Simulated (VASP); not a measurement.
# Si2MoN4 in VASP: single point with PBE+D3(BJ)

Aim: the single point of Si2MoN4 with PBE+D3(BJ).

All numbers are computed with VASP 6.6.1; they aren't measurements. Logs are shortened: lines on timing, memory, paths and dates and some standing lists are left out, and cuts for length are marked.

### 1 The cell of the first run

The cell holds a sheet with vacuum, 7 atoms: a = 2.894 Å, b = 2.894 Å, c = 37.800 Å, α = 90.00°, β = 90.00°, γ = 120.00°.

### 2 Single point, PBE+D3(BJ)

INCAR

```
SYSTEM = Si2MoN4
ALGO = Normal
DIPOL = 0.5 0.5 0.278
EDIFF = 1E-6
ENCUT = 520
GGA = PE
GGA_COMPAT = .FALSE.
IDIPOL = 3
ISIF = 2
ISMEAR = 0
IVDW = 12
LASPH = .TRUE.
LCHARG = .FALSE.
LDIPOL = .TRUE.
LREAL = .FALSE.
LWAVE = .FALSE.
NBANDS = 30
NELM = 120
NELMDL = -8
PREC = Accurate
SIGMA = 0.03
```

KPOINTS

```
k-points
0
G
  18 18 1
  0 0 0
```

POSCAR

```
Si2MoN4
1.0
    2.8939869947      0.0000000000      0.0000000000
   -1.4469934973      2.5062662556      0.0000000000
    0.0000000000      0.0000000000     37.8000000028
N Si Mo
4 2 1
Direct
    0.3333333333      0.6666666667      0.1853471025
    0.6666666667      0.3333333333      0.2448895086
    0.6666666667      0.3333333333      0.3106660469
    0.3333333333      0.6666666667      0.3702084530
    0.6666666667      0.3333333333      0.1988565547
    0.6666666667      0.3333333333      0.3566990008
    0.0000000000      0.0000000000      0.2777777778
```

Potentials or basis: VASP PAW PBE potentials, release 64 (N, Si, Mo_sv).

Command:

```console
cat potpaw_PBE.64/N/POTCAR potpaw_PBE.64/Si/POTCAR potpaw_PBE.64/Mo_sv/POTCAR > POTCAR
mpirun -np 1 vasp_std > vasp.out
```

OUTCAR:

```text
SYSTEM = Si2MoN4
   EDIFF = 1E-6
   ENCUT = 520
   GGA = PE
   ISIF = 2
   ISMEAR = 0
   IVDW = 12
   LASPH = .TRUE.
   LREAL = .FALSE.
   NELM = 120
   NELMDL = -8
   PREC = Accurate
 IVDW          = 12

 ion  position               nearest neighbor table
   1  0.333  0.667  0.185-   5 1.75   5 1.75   5 1.75
   2  0.667  0.333  0.245-   5 1.74   7 2.08   7 2.08   7 2.08
   3  0.667  0.333  0.311-   6 1.74   7 2.08   7 2.08   7 2.08
   4  0.333  0.667  0.370-   6 1.75   6 1.75   6 1.75
   5  0.667  0.333  0.199-   2 1.74   1 1.75   1 1.75   1 1.75
   6  0.667  0.333  0.357-   3 1.74   4 1.75   4 1.75   4 1.75
   7  0.000  0.000  0.278-   3 2.08   3 2.08   3 2.08   2 2.08   2 2.08   2 2.08

  LATTYP: Found a hexagonal cell.
 ALAT       =     2.8939869947
 C/A-ratio  =    13.0615652634

  Lattice vectors:

 A1 = (   2.8939869947,   0.0000000000,   0.0000000000)
 A2 = (  -1.4469934973,   2.5062662556,   0.0000000000)
 A3 = (   0.0000000000,   0.0000000000,  37.8000000028)

Analysis of symmetry for initial positions (statically):
=====================================================================
 Subroutine PRICEL returns:
 Original cell was already a primitive cell.

 Routine SETGRP: Setting up the symmetry group for a
 hexagonal supercell.

 Subroutine GETGRP returns: Found 12 space group operations
 (whereof  6 operations were pure point group operations)
 out of a pool of 24 trial point group operations.

The static configuration has the point symmetry C_3v.
 The point group associated with its full space group is D_3h.

Analysis of symmetry for dynamics (positions and initial velocities):
=====================================================================
 Subroutine PRICEL returns:
 Original cell was already a primitive cell.

 Routine SETGRP: Setting up the symmetry group for a
 hexagonal supercell.

 Subroutine GETGRP returns: Found 12 space group operations
 (whereof  6 operations were pure point group operations)
 out of a pool of 24 trial point group operations.

The dynamic configuration has the point symmetry C_3v.
 The point group associated with its full space group is D_3h.

 Subroutine INISYM returns: Found 12 space group operations
 (whereof  6 operations are pure point group operations),
 and found     1 'primitive' translations

----------------------------------------------------------------------------------------

                                     Primitive cell

  volume of cell :     274.1673

  direct lattice vectors                    reciprocal lattice vectors
     2.893986995  0.000000000  0.000000000     0.345544055  0.199499953  0.000000000
    -1.446993497  2.506266256  0.000000000     0.000000000  0.398999906  0.000000000
     0.000000000  0.000000000 37.800000003     0.000000000  0.000000000  0.026455026

  length of vectors
     2.893986995  2.893986995 37.800000003     0.398999906  0.398999906  0.026455026

  position of ions in fractional coordinates (direct lattice)
     0.333333333  0.666666667  0.185347103
     0.666666667  0.333333333  0.244889509
     0.666666667  0.333333333  0.310666047
     0.333333333  0.666666667  0.370208453
     0.666666667  0.333333333  0.198856555
     0.666666667  0.333333333  0.356699001
     0.000000000  0.000000000  0.277777778

  ion indices of the primitive-cell ions
   primitive index   ion index
                 1           1
                 2           2
                 3           3
                 4           4
                 5           5
                 6           6
                 7           7

----------------------------------------------------------------------------------------

 KPOINTS: k-points

Automatic generation of k-mesh.
 Grid dimensions read from file:
 generate k-points for:   18   18    1

 Generating k-lattice:

  Cartesian coordinates                     Fractional coordinates (reciprocal lattice)
     0.019196892  0.011083331  0.000000000     0.055555556  0.000000000  0.000000000
     0.000000000  0.022166661  0.000000000     0.000000000  0.055555556  0.000000000
     0.000000000  0.000000000  0.026455026     0.000000000  0.000000000  1.000000000

  Length of vectors
     0.022166661  0.022166661  0.026455026

  Shift w.r.t. Gamma in fractional coordinates (k-lattice)
     0.000000000  0.000000000  0.000000000

 Subroutine IBZKPT returns following result:
 ===========================================

 Found     37 irreducible k-points:

 Following reciprocal coordinates:
            Coordinates               Weight
  0.000000  0.000000  0.000000      1.000000
  0.055556  0.000000  0.000000      6.000000
  0.111111  0.000000  0.000000      6.000000
  0.166667  0.000000  0.000000      6.000000
  0.222222  0.000000  0.000000      6.000000
  0.277778  0.000000  0.000000      6.000000
[... 16 lines left out ...]
  0.333333  0.111111  0.000000     12.000000
  0.388889  0.111111  0.000000     12.000000
 [... further k-points ...]
   k-points           NKPTS =     37   k-points in BZ     NKDIM =     37   number of bands    NBANDS=     30
   number of dos      NEDOS =    301   number of ions     NIONS =      7
   total plane-waves  NPLWV = 165888
   dimension x,y,z NGX =    24 NGY =   24 NGZ =  288
   dimension x,y,z NGXF=    48 NGYF=   48 NGZF=  576
   ions per type =               4   2   1
   NGX,Y,Z   is equivalent  to a cutoff of  13.79, 13.79, 12.67 a.u.
   NGXF,Y,Z  is equivalent  to a cutoff of  27.57, 27.57, 25.33 a.u.
 SYSTEM =  Si2MoN4
   PREC   = accura    normal or accurate (medium, high low for compatibility)
   ISTART =      0    job   : 0-new  1-cont  2-samecut
   ICHARG =      2    charge: 1-file 2-atom 10-const
   ISPIN  =      1    spin polarized calculation?
   LNONCOLLINEAR =      F non collinear calculations
   LSORBIT =      F    spin-orbit coupling
   LASPH  =      T    aspherical Exc in radial PAW
   ENCUT  =  520.0 eV  38.22 Ry    6.18 a.u.   5.38  5.38 70.28*2*pi/ulx,y,z
   NELM   =    120;   NELMIN=  2; NELMDL= -8     # of ELM steps
   EDIFF  = 0.1E-05   stopping-criterion for ELM
   LREAL  =      F    real-space projection
   EDIFFG = 0.1E-04   stopping-criterion for IOM
   NSW    =      0    number of steps for IOM
   IBRION =     -1    ionic relax: 0-MD 1-quasi-New 2-CG
   NFREE  =      0    steps in history (QN), initial steepest desc. (CG)
   ISIF   =      2    stress and relaxation
   ISYM   =      2    0-nonsym 1-usesym 2-fastsym
   POTIM  = 0.5000    time-step for ionic-motion
   TEBEG  =    0.0;   TEEND  =   0.0 temperature during run
   PSTRESS=    0.0 pullay stress
   NELECT =      42.0000    total number of electrons
   NUPDOWN=      -1.0000    fix difference up-down
   EMIN   =  10.00;   EMAX   =-10.00  energy-range for DOS
   EFERMI =   0.00;   METHOD = LEGACY
   ISMEAR =     0;   SIGMA  =   0.03  broadening in eV -4-tet -1-fermi 0-gaus
   EFERMI_NEDOS =   21; number of points for ismear=-14 and -15
   IALGO  =     38    algorithm
   IMIX   =      4    mixing-type and parameters
     AMIX     =   0.40;   BMIX     =  1.00
     AMIX_MAG =   1.60;   BMIX_MAG =  1.00
  volume/ion in A,a.u.               =      39.17       264.31
  Fermi-wavevector in a.u.,A,eV,Ry     =   0.875964  1.655331 10.439917  0.767312
  Thomas-Fermi vector in A             =   1.995708
   LORBIT       =      0    0 simple, 1 ext, 2 COOP (PROOUT), +10 PAW based schemes
   GGA     = PE    functional components
   LHFCALC =     F    Hartree Fock is set to
   AEXX    =    0.0000 exact exchange contribution
   IVDW    =    12    specifies the selected vdW correction
   LEPSILON=     F    determine dielectric tensor
   LRPA    =     F    only Hartree local field effects (RPA)
 non-spin polarized calculation
 Gauss-broadening in eV      SIGMA  =   0.03
  energy-cutoff  :      520.00
  volume of cell :      274.17
 maximum number of plane-waves:      7497
 NGX is ok and might be reduce to    24

 number of electron      41.9999996 magnetization

 dipolmoment           0.000000      0.000000      0.000000 electrons x Angstroem

 Free energy of the ion-electron system (eV)
  ---------------------------------------------------
  ext. energy  EPLUGINS =         0.00000000
  ---------------------------------------------------
  free energy    TOTEN  =       -61.72047615 eV

  energy without entropy =      -61.72047615  energy(sigma->0) =      -61.72047615

 E-fermi :  -1.4150     XC(G=0):  -3.3264

 val. band max:       -1.7027335881   @ k =   0.0000   0.0000   0.0000
 cond. band min:       0.0819702432   @ k =   0.3333   0.3333   0.0000
 fundamental gap:      1.7847038313
 Fermi energy:        -1.4149984917

 k-point     1 :       0.0000    0.0000    0.0000
  band No.  band energies     occupation
      1     -63.0672      2.00000
      2     -37.1927      2.00000
      3     -36.7662      2.00000
      4     -36.7662      2.00000
      5     -20.5250      2.00000
      6     -20.4226      2.00000
[... 22 lines left out ...]
     29       3.5173      0.00000
     30       3.7365      0.00000

 k-point     2 :       0.0556    0.0000    0.0000
  band No.  band energies     occupation
      1     -63.0634      2.00000
      2     -37.1867      2.00000
      3     -36.7964      2.00000
      4     -36.7726      2.00000
      5     -20.4733      2.00000
      6     -20.3734      2.00000
[... 22 lines left out ...]
     29       3.6119      0.00000
     30       3.8140      0.00000

 k-point     3 :       0.1111    0.0000    0.0000
  band No.  band energies     occupation
      1     -63.0526      2.00000
      2     -37.1692      2.00000
      3     -36.8829      2.00000
      4     -36.7912      2.00000
      5     -20.3200      2.00000
      6     -20.2272      2.00000
[... 22 lines left out ...]
     29       3.8681      0.00000
     30       4.0433      0.00000

 k-point     4 :       0.1667    0.0000    0.0000
  band No.  band energies     occupation
      1     -63.0360      2.00000
      2     -37.1423      2.00000
      3     -37.0134      2.00000
      4     -36.8194      2.00000
      5     -20.0705      2.00000
      6     -19.9889      2.00000
[... 22 lines left out ...]
     29       4.1306      0.00000
     30       4.3823      0.00000

 k-point     5 :       0.2222    0.0000    0.0000
  band No.  band energies     occupation
      1     -63.0155      2.00000
      2     -37.1706      2.00000
      3     -37.1092      2.00000
      4     -36.8539      2.00000
      5     -19.7345      2.00000
      6     -19.6679      2.00000
[... 22 lines left out ...]
     29       4.3372      0.00000
     30       4.8722      0.00000
[... 526 lines left out ...]
     29       4.8498      0.00000
     30       5.7266      0.00000

 k-point    22 :       0.2778    0.1111    0.0000
  band No.  band energies     occupation
      1     -62.9675      2.00000
      2     -37.4816      2.00000
      3     -37.0311      2.00000
      4     -36.9809      2.00000
      5     -18.7571      2.00000
      6     -18.7350      2.00000
[... 22 lines left out ...]
     29       5.3974      0.00000
     30       6.2856      0.00000

 k-point    23 :       0.3333    0.1111    0.0000
  band No.  band energies     occupation
      1     -62.9516      2.00000
      2     -37.5863      2.00000
      3     -37.0168      2.00000
      4     -37.0052      2.00000
      5     -18.3211      2.00000
      6     -18.3203      2.00000
[... 22 lines left out ...]
     29       5.8239      0.00000
     30       6.5653      0.00000

 k-point    24 :       0.3889    0.1111    0.0000
  band No.  band energies     occupation
      1     -62.9412      2.00000
      2     -37.6539      2.00000
      3     -37.0401      2.00000
      4     -36.9882      2.00000
      5     -17.9849      2.00000
      6     -17.9679      2.00000
[... 22 lines left out ...]
     29       6.0410      0.00000
     30       6.8880      0.00000

 [... further k-points ...]

------------------------ aborting loop because EDIFF is reached ----------------------------------------

 vacuum level on the upper side and lower side of the slab       (xc-potential included)        -0.007        -0.007

 Edisp (eV)   -1.85076

 E8    (eV) :    -0.7292

  FORCE on cell =-STRESS in cart. coord.  units (eV):
  Direction    XX          YY          ZZ          XY          YZ          ZX
  --------------------------------------------------------------------------------------
  -------------------------------------------------------------------------------------
  Total       0.02521     0.02521    -0.00466     0.00000     0.00000     0.00000
  in kB       0.14729     0.14729    -0.02721     0.00000     0.00000     0.00000
  external pressure =        0.09 kB  Pullay stress =        0.00 kB

 VOLUME and BASIS-vectors are now :
 -----------------------------------------------------------------------------
  energy-cutoff  :      520.00
  volume of cell :      274.17
      direct lattice vectors                 reciprocal lattice vectors
     2.893986995  0.000000000  0.000000000     0.345544055  0.199499953  0.000000000
    -1.446993497  2.506266256  0.000000000     0.000000000  0.398999906  0.000000000
     0.000000000  0.000000000 37.800000003     0.000000000  0.000000000  0.026455026

 POSITION                                       TOTAL-FORCE (eV/Angst)
 -----------------------------------------------------------------------------------
     -0.00000      1.67084      7.00612        -0.000000      0.000000      0.014708
      1.44699      0.83542      9.25682        -0.000000     -0.000000     -0.038255
      1.44699      0.83542     11.74318        -0.000000     -0.000000      0.038255
     -0.00000      1.67084     13.99388        -0.000000      0.000000     -0.014708
      1.44699      0.83542      7.51678         0.000000     -0.000000     -0.012096
      1.44699      0.83542     13.48322         0.000000     -0.000000      0.012096
      0.00000      0.00000     10.50000         0.000000     -0.000000      0.000000
 -----------------------------------------------------------------------------------
    total drift:                                0.000000     -0.000000      0.000010

  FREE ENERGIE OF THE ION-ELECTRON SYSTEM (eV)
  ---------------------------------------------------
  free  energy   TOTEN  =       -63.5712393422 eV

  energy  without entropy=      -63.5712393422  energy(sigma->0) =      -63.57123934

 vacuum level on the upper side and lower side of the slab         3.678         3.678
```

Run time: 15 min. Hardware: 1 thread of Oxide Virtual Turin-like, shared host; peak memory 0.55 GiB.

What came out:

* Free energy: -63.5712 eV
* Largest force: 0.038 eV/Å
* Band gap on the k mesh: 1.78 eV (least direct gap 2.10 eV)
* Dispersion energy per atom: -0.264 eV

Forces in eV/Å, atoms in the order of the input:
```
N    0.000  0.000  0.015
N    0.000  0.000 -0.038
N    0.000  0.000  0.038
N    0.000  0.000 -0.015
Si   0.000  0.000 -0.012
Si   0.000  0.000  0.012
Mo   0.000  0.000  0.000
```

Levels at points of the mesh, in eV from the valence-band top:
| k point | band 18 | band 19 | band 20 | band 21 | band 22 | band 23 | band 24 | band 25 |
| --- | --- | --- | --- | --- | --- | --- | --- | --- |
| (0.00, 0.00, 0.00) | -2.56 | -2.56 | -2.33 | 0.00 | 2.82 | 2.82 | 3.16 | 3.16 |
| (0.50, 0.00, 0.00) | -2.73 | -1.96 | -1.91 | -1.01 | 2.44 | 2.91 | 3.17 | 3.53 |
